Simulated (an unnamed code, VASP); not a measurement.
## Rh: VASP beside the unnamed code

```
CELL_PARAMETERS angstrom
-2.39650 2.39650 1.35878
2.39650 -2.39650 1.35878
2.39650 2.39650 -1.35878
ATOMIC_POSITIONS crystal
Rh 0.00000 0.00000 0.00000
Rh 0.75000 0.25000 0.50000
```

Alike in both runs: task relaxation of cell and atoms; functional PBE; k mesh 24 × 24 × 24; occupations gaussian, width 0.1 eV; no spin polarisation.

```csv
,VASP,unnamed code
version,VASP 6.6.1,unnamed code
potentials or method,"VASP PAW PBE potentials, release 64 (Rh_pv)","scalar-relativistic, plane waves, PAW"
plane-wave cutoff (eV),600,420
valence electrons in the cell,30,34
```

|  | VASP | unnamed code | unnamed code less VASP |
| --- | --- | --- | --- |
| gap on the k mesh at the Fermi level, each at its own relaxed structure (eV) | none | none | - |
| relaxed volume (Å³/atom) | 15.60 | 15.60 | +0.007 |
| relaxed length of the cell vector where the two differ most in proportion (Å) | 3.648 | 3.648 | +0.0001 |

A gap of «none» marks a metal or a gap that the smearing closes. VASP's potentials hold 30 valence electrons a cell and the unnamed code's 34, so a difference there can come from the potentials and not from the codes.
